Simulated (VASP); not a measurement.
# MgF2 (Fm-3m) in VASP: single point with PBE

Aim: the single point of MgF2 with PBE.

Program: VASP 6.6.1. These are calculated values, not measurements. Logs are shortened: lines on timing, memory, paths and dates and some standing lists are left out, and cuts for length are marked.

## Step 1: The cell of the first run

It takes space group Fm-3m (No. 225, cubic). The conventional cell has a = 4.999 Å, b = 4.999 Å, c = 4.999 Å, α = 90.00°, β = 90.00°, γ = 90.00°. Within 2.9 Å of Mg (site symmetry m-3m) lie 8 F at 2.16 Å. Within 2.9 Å of F (site symmetry -43m) lie 4 Mg at 2.16 Å and 6 F at 2.50 Å.

## Step 2: Single point, PBE

The input, INCAR:

```
PREC = Accurate
ENCUT = 840
EDIFF = 1E-6
ISMEAR = 0
SIGMA = 0.02
LREAL = F
LASPH = T
NELM = 120
ALGO = Normal
ISIF = 2
LWAVE = F
LCHARG = F
GGA = PE
NBANDS = 19
GGA_COMPAT = F
```

The input, KPOINTS:

```
Automatic mesh
0
Gamma
  8 8 8
```

The input, POSCAR:

```
MgF2
1.0
    0.0000000000      2.4996468352      2.4996468352
    2.4996468352      0.0000000000      2.4996468352
    2.4996468352      2.4996468352      0.0000000000
Mg F
1 2
Direct
    0.0000000000      0.0000000000      0.0000000000
    0.7500000000      0.7500000000      0.7500000000
    0.2500000000      0.2500000000      0.2500000000
```

Potentials or basis: VASP PAW PBE potentials, release 64 (Mg_sv, F).

Launch:

```console
cat potpaw_PBE.64/Mg_sv/POTCAR potpaw_PBE.64/F/POTCAR > POTCAR
mpirun -np 1 vasp_std > vasp.out
```

OUTCAR:

```text
PREC = Accurate
   ENCUT = 840
   EDIFF = 1E-6
   ISMEAR = 0
   LREAL = F
   LASPH = T
   NELM = 120
   ISIF = 2
   GGA = PE

 ion  position               nearest neighbor table
   1  0.000  0.000  0.000-
   2  0.750  0.750  0.750-
   3  0.250  0.250  0.250-

  LATTYP: Found a face centered cubic cell.
 ALAT       =     4.9992936704

  Lattice vectors:

 A1 = (   0.0000000000,   2.4996468352,   2.4996468352)
 A2 = (   2.4996468352,   0.0000000000,   2.4996468352)
 A3 = (   2.4996468352,   2.4996468352,   0.0000000000)

Analysis of symmetry for initial positions (statically):
=====================================================================
 Subroutine PRICEL returns:
 Original cell was already a primitive cell.

 Routine SETGRP: Setting up the symmetry group for a
 face centered cubic supercell.

 Subroutine GETGRP returns: Found 48 space group operations
 (whereof 48 operations were pure point group operations)
 out of a pool of 48 trial point group operations.

The static configuration has the point symmetry O_h .

Analysis of symmetry for dynamics (positions and initial velocities):
=====================================================================
 Subroutine PRICEL returns:
 Original cell was already a primitive cell.

 Routine SETGRP: Setting up the symmetry group for a
 face centered cubic supercell.

 Subroutine GETGRP returns: Found 48 space group operations
 (whereof 48 operations were pure point group operations)
 out of a pool of 48 trial point group operations.

The dynamic configuration has the point symmetry O_h .

 Subroutine INISYM returns: Found 48 space group operations
 (whereof 48 operations are pure point group operations),
 and found     1 'primitive' translations

----------------------------------------------------------------------------------------

                                     Primitive cell

  volume of cell :      31.2368

  direct lattice vectors                    reciprocal lattice vectors
     0.000000000  2.499646835  2.499646835    -0.200028257  0.200028257  0.200028257
     2.499646835  0.000000000  2.499646835     0.200028257 -0.200028257  0.200028257
     2.499646835  2.499646835  0.000000000     0.200028257  0.200028257 -0.200028257

  length of vectors
     3.535034455  3.535034455  3.535034455     0.346459104  0.346459104  0.346459104

  position of ions in fractional coordinates (direct lattice)
     0.000000000  0.000000000  0.000000000
     0.750000000  0.750000000  0.750000000
     0.250000000  0.250000000  0.250000000

  ion indices of the primitive-cell ions
   primitive index   ion index
                 1           1
                 2           2
                 3           3

----------------------------------------------------------------------------------------

 KPOINTS: Automatic mesh

Automatic generation of k-mesh.
 Grid dimensions read from file:
 generate k-points for:    8    8    8

 Generating k-lattice:

  Cartesian coordinates                     Fractional coordinates (reciprocal lattice)
    -0.025003532  0.025003532  0.025003532     0.125000000  0.000000000  0.000000000
     0.025003532 -0.025003532  0.025003532     0.000000000  0.125000000  0.000000000
     0.025003532  0.025003532 -0.025003532     0.000000000  0.000000000  0.125000000

  Length of vectors
     0.043307388  0.043307388  0.043307388

  Shift w.r.t. Gamma in fractional coordinates (k-lattice)
     0.000000000  0.000000000  0.000000000

 Subroutine IBZKPT returns following result:
 ===========================================

 Found     29 irreducible k-points:

 Following reciprocal coordinates:
            Coordinates               Weight
  0.000000  0.000000  0.000000      1.000000
  0.125000  0.000000  0.000000      8.000000
  0.250000  0.000000  0.000000      8.000000
  0.375000  0.000000  0.000000      8.000000
  0.500000  0.000000  0.000000      4.000000
  0.125000  0.125000  0.000000      6.000000
[... 16 lines left out ...]
  0.500000  0.250000  0.125000     48.000000
 -0.375000  0.250000  0.125000     24.000000
 [... further k-points ...]
   k-points           NKPTS =     29   k-points in BZ     NKDIM =     29   number of bands    NBANDS=     19
   number of dos      NEDOS =    301   number of ions     NIONS =      3
   total plane-waves  NPLWV =  46656
   dimension x,y,z NGX =    36 NGY =   36 NGZ =   36
   dimension x,y,z NGXF=    72 NGYF=   72 NGZF=   72
   ions per type =               1   2
   NGX,Y,Z   is equivalent  to a cutoff of  16.93, 16.93, 16.93 a.u.
   NGXF,Y,Z  is equivalent  to a cutoff of  33.86, 33.86, 33.86 a.u.
 SYSTEM =  unknown system
   PREC   = accura    normal or accurate (medium, high low for compatibility)
   ISTART =      0    job   : 0-new  1-cont  2-samecut
   ICHARG =      2    charge: 1-file 2-atom 10-const
   ISPIN  =      1    spin polarized calculation?
   LNONCOLLINEAR =      F non collinear calculations
   LSORBIT =      F    spin-orbit coupling
   LASPH  =      T    aspherical Exc in radial PAW
   ENCUT  =  840.0 eV  61.74 Ry    7.86 a.u.   8.35  8.35  8.35*2*pi/ulx,y,z
   NELM   =    120;   NELMIN=  2; NELMDL= -5     # of ELM steps
   EDIFF  = 0.1E-05   stopping-criterion for ELM
   LREAL  =      F    real-space projection
   EDIFFG = 0.1E-04   stopping-criterion for IOM
   NSW    =      0    number of steps for IOM
   IBRION =     -1    ionic relax: 0-MD 1-quasi-New 2-CG
   NFREE  =      0    steps in history (QN), initial steepest desc. (CG)
   ISIF   =      2    stress and relaxation
   ISYM   =      2    0-nonsym 1-usesym 2-fastsym
   POTIM  = 0.5000    time-step for ionic-motion
   TEBEG  =    0.0;   TEEND  =   0.0 temperature during run
   PSTRESS=    0.0 pullay stress
   NELECT =      24.0000    total number of electrons
   NUPDOWN=      -1.0000    fix difference up-down
   EMIN   =  10.00;   EMAX   =-10.00  energy-range for DOS
   EFERMI =   0.00;   METHOD = LEGACY
   ISMEAR =     0;   SIGMA  =   0.02  broadening in eV -4-tet -1-fermi 0-gaus
   EFERMI_NEDOS =   21; number of points for ismear=-14 and -15
   IALGO  =     38    algorithm
   IMIX   =      4    mixing-type and parameters
     AMIX     =   0.40;   BMIX     =  1.00
     AMIX_MAG =   1.60;   BMIX_MAG =  1.00
  volume/ion in A,a.u.               =      10.41        70.27
  Fermi-wavevector in a.u.,A,eV,Ry     =   1.499420  2.833493 30.589433  2.248260
  Thomas-Fermi vector in A             =   2.611052
   LORBIT       =      0    0 simple, 1 ext, 2 COOP (PROOUT), +10 PAW based schemes
   GGA     = PE    functional components
   LHFCALC =     F    Hartree Fock is set to
   AEXX    =    0.0000 exact exchange contribution
   IVDW    =     0    specifies the selected vdW correction
   LEPSILON=     F    determine dielectric tensor
   LRPA    =     F    only Hartree local field effects (RPA)
 non-spin polarized calculation
 Gauss-broadening in eV      SIGMA  =   0.02
  energy-cutoff  :      840.00
  volume of cell :       31.24
 maximum number of plane-waves:      1759
 NGX is ok and might be reduce to    36
   NGX = 17   NGY = 17   NGZ = 17

 number of electron      24.0000002 magnetization

 Free energy of the ion-electron system (eV)
  ---------------------------------------------------
  ext. energy  EPLUGINS =         0.00000000
  ---------------------------------------------------
  free energy    TOTEN  =       -15.28021781 eV

  energy without entropy =      -15.28021781  energy(sigma->0) =      -15.28021781

 E-fermi :  -0.1302     XC(G=0): -10.2105

 val. band max:       -0.2776307317   @ k =   0.5000   0.5000   0.0000
 cond. band min:       5.8927548087   @ k =   0.0000   0.0000   0.0000
 fundamental gap:      6.1703855404
 Fermi energy:        -0.1302113946

 k-point     1 :       0.0000    0.0000    0.0000
  band No.  band energies     occupation
      1     -72.1678      2.00000
      2     -38.9202      2.00000
      3     -38.9202      2.00000
      4     -38.9202      2.00000
      5     -21.4944      2.00000
      6     -19.7236      2.00000
[... 11 lines left out ...]
     18      18.0568      0.00000
     19      20.9371      0.00000

 k-point     2 :       0.1250    0.0000    0.0000
  band No.  band energies     occupation
      1     -72.1676      2.00000
      2     -38.9226      2.00000
      3     -38.9205      2.00000
      4     -38.9205      2.00000
      5     -21.4187      2.00000
      6     -19.7870      2.00000
[... 11 lines left out ...]
     18      18.0738      0.00000
     19      21.7429      0.00000

 k-point     3 :       0.2500    0.0000    0.0000
  band No.  band energies     occupation
      1     -72.1672      2.00000
      2     -38.9283      2.00000
      3     -38.9212      2.00000
      4     -38.9212      2.00000
      5     -21.2076      2.00000
      6     -19.9669      2.00000
[... 11 lines left out ...]
     18      18.0667      0.00000
     19      21.9851      0.00000

 k-point     4 :       0.3750    0.0000    0.0000
  band No.  band energies     occupation
      1     -72.1669      2.00000
      2     -38.9340      2.00000
      3     -38.9219      2.00000
      4     -38.9219      2.00000
      5     -20.9048      2.00000
      6     -20.2368      2.00000
[... 11 lines left out ...]
     18      17.8983      0.00000
     19      21.4373      0.00000

 k-point     5 :       0.5000    0.0000    0.0000
  band No.  band energies     occupation
      1     -72.1667      2.00000
      2     -38.9364      2.00000
      3     -38.9222      2.00000
      4     -38.9222      2.00000
      5     -20.5865      2.00000
      6     -20.5410      2.00000
[... 11 lines left out ...]
     18      17.5943      0.00000
     19      21.4047      0.00000

 k-point     6 :       0.1250    0.1250    0.0000
  band No.  band energies     occupation
      1     -72.1675      2.00000
      2     -38.9227      2.00000
      3     -38.9209      2.00000
      4     -38.9209      2.00000
      5     -21.3955      2.00000
      6     -19.8042      2.00000
[... 11 lines left out ...]
     18      18.4273      0.00000
     19      22.1545      0.00000

 k-point     7 :       0.2500    0.1250    0.0000
  band No.  band energies     occupation
      1     -72.1672      2.00000
      2     -38.9269      2.00000
      3     -38.9217      2.00000
      4     -38.9216      2.00000
      5     -21.2361      2.00000
      6     -19.9341      2.00000
[... 11 lines left out ...]
     18      18.7321      0.00000
     19      22.3067      0.00000

 k-point     8 :       0.3750    0.1250    0.0000
  band No.  band energies     occupation
      1     -72.1669      2.00000
      2     -38.9322      2.00000
      3     -38.9228      2.00000
      4     -38.9224      2.00000
      5     -20.9755      2.00000
      6     -20.1573      2.00000
[... 256 lines left out ...]
 k-point    20 :      -0.3750    0.3750    0.0000
  band No.  band energies     occupation
      1     -72.1666      2.00000
      2     -38.9339      2.00000
      3     -38.9289      2.00000
      4     -38.9242      2.00000
      5     -20.6219      2.00000
      6     -20.4115      2.00000
[... 11 lines left out ...]
     18      20.2208      0.00000
     19      21.3462      0.00000

 k-point    21 :       0.5000    0.5000    0.0000
  band No.  band energies     occupation
      1     -72.1665      2.00000
      2     -38.9373      2.00000
      3     -38.9251      2.00000
      4     -38.9251      2.00000
      5     -20.7659      2.00000
      6     -20.2428      2.00000
[... 11 lines left out ...]
     18      18.9571      0.00000
     19      23.7331      0.00000

 k-point    22 :       0.3750    0.2500    0.1250
  band No.  band energies     occupation
      1     -72.1670      2.00000
      2     -38.9301      2.00000
      3     -38.9239      2.00000
      4     -38.9221      2.00000
      5     -21.0600      2.00000
      6     -20.0733      2.00000
[... 11 lines left out ...]
     18      18.9663      0.00000
     19      21.8925      0.00000

 k-point    23 :       0.5000    0.2500    0.1250
  band No.  band energies     occupation
      1     -72.1668      2.00000
      2     -38.9330      2.00000
      3     -38.9259      2.00000
      4     -38.9229      2.00000
      5     -20.8117      2.00000
      6     -20.2828      2.00000
[... 11 lines left out ...]
     18      18.6928      0.00000
     19      22.1508      0.00000

 k-point    24 :      -0.3750    0.2500    0.1250
  band No.  band energies     occupation
      1     -72.1667      2.00000
      2     -38.9342      2.00000
      3     -38.9267      2.00000
      4     -38.9233      2.00000
      5     -20.5504      2.00000
      6     -20.5276      2.00000
[... 11 lines left out ...]
     18      18.2895      0.00000
     19      22.8863      0.00000

 [... further k-points ...]
[... 5 lines left out ...]
  --------------------------------------------------------------------------------------
  -------------------------------------------------------------------------------------
  Total       -0.0128269     -0.0128269     -0.0128269      0.0000000      0.0000000      0.0000000
  in kB       -0.6579096     -0.6579096     -0.6579096      0.0000000      0.0000000      0.0000000
  external PRESSURE =      -0.6579096 kB  Pullay stress =       0.0000000 kB

 VOLUME and BASIS-vectors are now :
 -----------------------------------------------------------------------------
  energy-cutoff  :      840.00
  volume of cell :       31.24
      direct lattice vectors                 reciprocal lattice vectors
     0.000000000  2.499646835  2.499646835    -0.200028257  0.200028257  0.200028257
     2.499646835  0.000000000  2.499646835     0.200028257 -0.200028257  0.200028257
     2.499646835  2.499646835  0.000000000     0.200028257  0.200028257 -0.200028257

 POSITION                                       TOTAL-FORCE (eV/Angst)
 -----------------------------------------------------------------------------------
      0.00000      0.00000      0.00000         0.000000     -0.000000      0.000000
      3.74947      3.74947      3.74947         0.000000      0.000000      0.000000
      1.24982      1.24982      1.24982        -0.000000     -0.000000     -0.000000
 -----------------------------------------------------------------------------------
    total drift:                                0.000000      0.000000      0.000000

  FREE ENERGIE OF THE ION-ELECTRON SYSTEM (eV)
  ---------------------------------------------------
  free  energy   TOTEN  =       -15.2802178099 eV

  energy  without entropy=      -15.2802178099  energy(sigma->0) =      -15.28021781
```

Wall time 28 s (1 thread of Intel Xeon Platinum 8259CL at 2.50GHz (Skylake/Cascade Lake), shared host); peak memory 0.21 GiB.

What came out:

* Free energy: -15.2802 eV
* Pressure: -0.1 GPa
* Band gap on the k mesh: 6.17 eV (least direct gap 6.81 eV)
